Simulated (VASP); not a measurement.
# Cd6Te (P-31m) in VASP: notebook, part 3 of 3

VASP 6.6.1.

## Step 4: Single point, PBE

This run uses another cell than the first one, of 27.34 Å³/atom.

Input file INCAR:

```
SYSTEM = Cd6Te
  PREC = Accurate
  ENCUT = 520
  EDIFF = 1E-6
  ISMEAR = 0
  SIGMA = 0.1
  LREAL = .False.
  LASPH = .True.
  NELM = 100
  ALGO = Fast
  ISIF = 2
  LWAVE = .False.
  LCHARG = .False.
  GGA = PE
  NBANDS = 48
```

Input file KPOINTS:

```
regular mesh
0
Gamma
  6 6 4
  0 0 0
```

Input file POSCAR:

```
Cd6Te
1.0
    5.3278335101      0.0000000000      0.0000000000
   -2.6639167550      4.6140391669      0.0000000000
    0.0000000000      0.0000000000      7.7859533378
Cd Te
6 1
Direct
    0.6518813817      0.6518813817      0.3196181303
    0.3481186183      0.0000000000      0.3196181303
    0.0000000000      0.6518813817      0.6803818697
    0.0000000000      0.3481186183      0.3196181303
    0.6518813817      0.0000000000      0.6803818697
    0.3481186183      0.3481186183      0.6803818697
    0.0000000000      0.0000000000      0.0000000000
```

Potentials or basis: VASP PAW PBE potentials, release 64 (Cd, Te).

The run is started by

```sh
$ cat potpaw_PBE.64/Cd/POTCAR potpaw_PBE.64/Te/POTCAR > POTCAR
$ mpirun -np 1 vasp_std > vasp.out
```

OUTCAR:

```text
SYSTEM = Cd6Te
   PREC = Accurate
   ENCUT = 520
   EDIFF = 1E-6
   ISMEAR = 0
   LREAL = .False.
   LASPH = .True.
   NELM = 100
   ISIF = 2
   GGA = PE

 ion  position               nearest neighbor table
   1  0.652  0.652  0.320-   2 3.01   4 3.01   2 3.01   4 3.01   7 3.10   4 3.21   2 3.21   6 3.24
                             5 3.37   3 3.37
   2  0.348  0.000  0.320-   1 3.01   1 3.01   4 3.01   4 3.01   7 3.10   4 3.21   1 3.21   5 3.24
                             6 3.37   3 3.37
   3  0.000  0.652  0.680-   6 3.01   5 3.01   6 3.01   5 3.01   7 3.10   5 3.21   6 3.21   4 3.24
                             1 3.37   2 3.37
   4  0.000  0.348  0.320-   1 3.01   2 3.01   1 3.01   2 3.01   7 3.10   2 3.21   1 3.21   3 3.24
                             6 3.37   5 3.37
   5  0.652  0.000  0.680-   6 3.01   6 3.01   3 3.01   3 3.01   7 3.10   3 3.21   6 3.21   2 3.24
                             1 3.37   4 3.37
   6  0.348  0.348  0.680-   5 3.01   3 3.01   5 3.01   3 3.01   7 3.10   3 3.21   5 3.21   1 3.24
                             2 3.37   4 3.37
   7  0.000  0.000  0.000-   3 3.10   4 3.10   2 3.10   5 3.10   1 3.10   6 3.10

  LATTYP: Found a hexagonal cell.
 ALAT       =     5.3278335101
[... 198 lines left out ...]

 k-point     1 :       0.0000    0.0000    0.0000
  band No.  band energies     occupation
      1      -8.8923      2.00000
      2      -7.0913      2.00000
      3      -6.9617      2.00000
      4      -6.8128      2.00000
      5      -6.6762      2.00000
      6      -6.6762      2.00000
[... 1213 lines left out ...]
     47       7.0397      0.00000
     48       7.0397      0.00000

------------------------ aborting loop because EDIFF is reached ----------------------------------------

  FORCE on cell =-STRESS in cart. coord.  units (eV):
  Direction    XX          YY          ZZ          XY          YZ          ZX
  --------------------------------------------------------------------------------------
  -------------------------------------------------------------------------------------
  Total        0.2695605      0.2695605      0.1747397      0.0000000      0.0000000      0.0000000
  in kB        2.2564368      2.2564368      1.4627110      0.0000000      0.0000000      0.0000000
  external PRESSURE =       1.9918616 kB  Pullay stress =       0.0000000 kB

 VOLUME and BASIS-vectors are now :
 -----------------------------------------------------------------------------
  energy-cutoff  :      520.00
  volume of cell :      191.40
      direct lattice vectors                 reciprocal lattice vectors
     5.327833510  0.000000000  0.000000000     0.187693553  0.108364923  0.000000000
    -2.663916755  4.614039167  0.000000000     0.000000000  0.216729846  0.000000000
     0.000000000  0.000000000  7.785953338     0.000000000  0.000000000  0.128436423

 POSITION                                       TOTAL-FORCE (eV/Angst)
 -----------------------------------------------------------------------------------
      1.73656      3.00781      2.48853         0.001817      0.003147     -0.001714
      1.85472      0.00000      2.48853        -0.003634      0.000000     -0.001714
     -1.73656      3.00781      5.29742        -0.001817      0.003147      0.001714
     -0.92736      1.60623      2.48853         0.001817     -0.003147     -0.001714
      3.47312      0.00000      5.29742         0.003634     -0.000000      0.001714
      0.92736      1.60623      5.29742        -0.001817     -0.003147      0.001714
      0.00000      0.00000      0.00000         0.000000      0.000000      0.000000
 -----------------------------------------------------------------------------------
    total drift:                               -0.000000      0.000000     -0.000000

  FREE ENERGIE OF THE ION-ELECTRON SYSTEM (eV)
  ---------------------------------------------------
  free  energy   TOTEN  =        -7.6726840847 eV

  energy  without entropy=       -7.6664007114  energy(sigma->0) =       -7.66954240
```

Wall time 4.5 min (1 thread of Intel Xeon 8259CL, shared host); peak memory 0.4 GiB.

What came out:

```yaml
Free_energy: -7.6727 eV
Pressure: 0.2 GPa
Largest_force: 0.004 eV/Å
Band_gap_on_the_k_mesh: zero (bands 39 and 40 overlap by 1.11 eV)
```

Forces in eV/Å, atoms in the order of the input:
```
Cd   0.002  0.003 -0.002
Cd  -0.004  0.000 -0.002
Cd  -0.002  0.003  0.002
Cd   0.002 -0.003 -0.002
Cd   0.004  0.000  0.002
Cd  -0.002 -0.003  0.002
Te   0.000  0.000  0.000
```

Caveat: spin-orbit coupling is left out, which moves the levels of the heavy elements.

## Step 5: Relaxation of cell and atoms, PBE

This run uses another cell than the first one, of 25.06 Å³/atom.

Input file INCAR:

```
ALGO = Normal ; EDIFF = 1E-6
EDIFFG = -0.08 ; ENCUT = 600
GGA = PE ; IBRION = 2
ISIF = 3 ; ISMEAR = 0
LASPH = True ; LCHARG = False
LREAL = False ; LWAVE = False
NELM = 80 ; NSW = 36
PREC = Accurate ; SIGMA = 0.2
```

Input file KPOINTS:

```
k-points
0
Gamma
  3 3 3
```

Input file POSCAR:

```
Cd6Te
1.0
    6.0431290900      0.0000000000      0.0000000000
   -3.0215645500      5.2335033100      0.0000000000
    0.0000000000      0.0000000000      5.5462887100
Cd Te
6 1
Direct
    0.3036071400      0.3036071400      0.2662879800
    0.0000000000      0.6963928600      0.2662879800
    0.6963928600      0.0000000000      0.2662879800
    0.0000000000      0.3036071400      0.7337120200
    0.3036071400      0.0000000000      0.7337120200
    0.6963928600      0.6963928600      0.7337120200
    0.0000000000      0.0000000000      0.5000000000
```

The run is started by

```sh
$ cat potpaw_PBE.64/Cd/POTCAR potpaw_PBE.64/Te/POTCAR > POTCAR
$ mpirun -np 1 vasp_std > vasp.out
```

Run time: 20 min. Hardware: 1 thread of Intel Xeon 8259CL, shared host; peak memory 0.38 GiB.

Results (log left out):

- Free energy: -7.3745 eV
- Relaxed volume: 28.05 Å³/atom
- Relaxed cell: a = 5.809 Å, b = 5.809 Å, c = 6.721 Å, α = 90.00°, β = 90.00°, γ = 120.00°
- Space group after relaxing (to 0.1 Å): P-31m (No. 162)
- Energy gained by relaxing: 2105.7 meV/atom
- Ionic steps: 21
- Pressure after relaxing: -0.1 GPa
- Largest force after relaxing: 0.070 eV/Å

Forces on the atoms (eV/Å):
```
Cd  -0.013 -0.023 -0.065
Cd  -0.013  0.023 -0.065
Cd   0.026  0.000 -0.065
Cd   0.013 -0.023  0.065
Cd  -0.026  0.000  0.065
Cd   0.013  0.023  0.065
Te   0.000  0.000  0.000
```

Stress tensor (GPa, compression positive):
```
-0.06  0.00  0.00
 0.00 -0.06  0.00
 0.00  0.00 -0.16
```

The path:
```
step  energy change (eV)  largest force (eV/Å)  pressure (GPa)  volume (Å³)
   1              0.0000               10.2485           36.76       175.41
   2            -11.3941                0.1342           -3.00       365.63
   3            -12.8345                0.7695           -1.77       266.52
   4            -12.8315                0.8121           -1.66       264.45
   5            -13.1429                0.8352           -1.59       251.80
   6            -13.9541                0.8065           -0.50       216.29
   7            -11.6987                2.8290           19.00       155.54
   8            -13.9781                0.8856            0.39       208.05
   9            -13.9101                0.4343            5.37       179.44
  10            -14.0805                0.7619            1.91       195.93
  11            -14.3297                0.2634            1.09       197.34
  12            -14.3713                0.2741            0.87       198.25
  13            -14.4993                0.1370           -0.37       203.78
  14            -14.5501                0.0526           -1.39       209.50
  15            -14.6617                0.1015           -0.74       202.11
  16            -14.7115                0.1614            0.25       194.57
  17            -14.7120                0.1687            0.45       193.36
  18            -14.7308                0.1194            0.25       194.23
  19            -14.7350                0.0895            0.16       194.79
  20            -14.7351                0.0852            0.16       194.86
  21            -14.7398                0.0702           -0.10       196.38
```

Final structure:
```yaml
crystal:
  lattice:
    - [5.80871, 0.00000, 0.00000]
    - [-2.90435, 5.03049, 0.00000]
    - [0.00000, 0.00000, 6.72065]
  atoms:
    - { symbol: Cd, position: [0.39651, 0.39651, 0.20109] }
    - { symbol: Cd, position: [0.00000, 0.60349, 0.20109] }
    - { symbol: Cd, position: [0.60349, 0.00000, 0.20109] }
    - { symbol: Cd, position: [0.00000, 0.39651, 0.79891] }
    - { symbol: Cd, position: [0.39651, 0.00000, 0.79891] }
    - { symbol: Cd, position: [0.60349, 0.60349, 0.79891] }
    - { symbol: Te, position: [0.00000, 0.00000, 0.50000] }
```

Levels at points of the mesh, in eV from the Fermi level:
```tsv
k point	band 36	band 37	band 38	band 39	band 40	band 41	band 42	band 43
(0.00, 0.00, 0.00)	-0.55	-0.51	-0.51	-0.43	-0.09	1.90	1.90	2.11
```

Caveat: the k points lie up to 0.42 Å⁻¹ apart in the final cell; a cell axis changed by over 15 % at a fixed basis, so the end point is rough; spin-orbit coupling is left out, which moves the levels of the heavy elements; the relaxation stopped at a loose force limit of 0.08 eV/Å, so its end isn't a converged minimum.

## Step 6: The runs side by side

```csv
task,cell,k mesh,cutoff (eV),smearing,gap on the mesh (eV),pressure (GPa),largest force (eV/Å)
single point,"a = 5.709, b = 5.709, c = 6.870 Å, angles 90.0, 90.0, 120.0°, 7 atoms, atomic positions A",3 × 3 × 3,520,gaussian 0.2 eV,none,0.4,0.09
single point,"a = 5.312, b = 5.312, c = 7.800 Å, angles 90.0, 90.0, 120.0°, 7 atoms, atomic positions B",4 × 4 × 2,520,gaussian 0.2 eV,none,0.2,0.04
single point,"a = 5.328, b = 5.328, c = 7.786 Å, angles 90.0, 90.0, 120.0°, 7 atoms, atomic positions C",6 × 6 × 4,520,gaussian 0.1 eV,none,0.2,-
relaxation of cell and atoms,"relaxed from a = 6.043, b = 6.043, c = 5.546 Å, angles 90.0, 90.0, 120.0°, 7 atoms, atomic positions D",3 × 3 × 3,600,gaussian 0.2 eV,-,-0.1,0.07
```

Alike in all rows: level PBE; potentials or basis VASP PAW PBE potentials, release 64 (Cd, Te); no spin polarisation.

Caveats: some runs use coarse meshes; spin-orbit coupling is left out, which moves the levels of the heavy elements; semilocal functionals underestimate gaps, so a narrow gap can read as zero (at least some runs); a cell axis changed by over 15 % at a fixed basis, so the end point is rough (at least some runs); the relaxation stopped at a loose force limit of 0.08 eV/Å, so its end isn't a converged minimum (at least some runs).

Absolute energies hang on the potentials; compare differences alone.
